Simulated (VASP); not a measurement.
Crystal: LaF2.

```
CELL_PARAMETERS angstrom
3.69174 0.00000 0.00000
-1.84587 3.19714 0.00000
0.00000 0.00000 6.02910
ATOMIC_POSITIONS crystal
La 0.00000 0.00000 0.00000
F 0.33333 0.66667 0.22466
F 0.66667 0.33333 0.77534
```

| Property | Result |
| --- | --- |
| Program | VASP 6.6.1 |
| Task | relaxation of shape and atoms at fixed volume |
| Functional | PBE |
| Potentials or basis | VASP PAW PBE potentials, release 64 (La, F) |
| Cutoff | 600 eV |
| k mesh | 10 × 10 × 6 |
| Occupations | gaussian, width 0.05 eV |
| Spin | no spin polarisation |

At the start: pressure -1.9 GPa; volume 23.72 Å³/atom.

Task: Where does the relaxation end?

Result: Over 7 steps the energy falls by 3.6 meV/atom; space group P-3m1 (No. 164, to 0.1 Å) before and after.

The path:
```csv
step,energy change (eV),largest force (eV/Å),pressure (GPa),volume (Å³)
1,0.0000,0.2085,-1.94,71.16
2,-0.0041,0.1515,-1.57,71.16
3,-0.0094,0.0284,-0.45,71.16
4,-0.0102,0.0215,-0.39,71.16
5,-0.0106,0.0137,-0.31,71.16
6,-0.0103,0.0041,-0.16,71.16
7,-0.0107,0.0087,-0.26,71.16
```

Final structure:
```
La F
1.0
     3.65276    0.00000    0.00000
    -1.82638    3.16338    0.00000
     0.00000    0.00000    6.15848
La F
1 2
Direct
  0.00000 0.00000 0.00000
  0.33333 0.66667 0.21796
  0.66667 0.33333 0.78204
```

Caveat: an odd number of electrons without spin polarisation forces a metal; a magnetic or distorted state may lie lower.

The PBE cell relaxation behind this (3 atoms in its input) took 3.6 min of wall time on one MPI rank of Intel Xeon 6975P-C (Granite Rapids). Command: `mpirun -np 1 vasp_std > vasp.out`. The host was shared, so the time is rough.
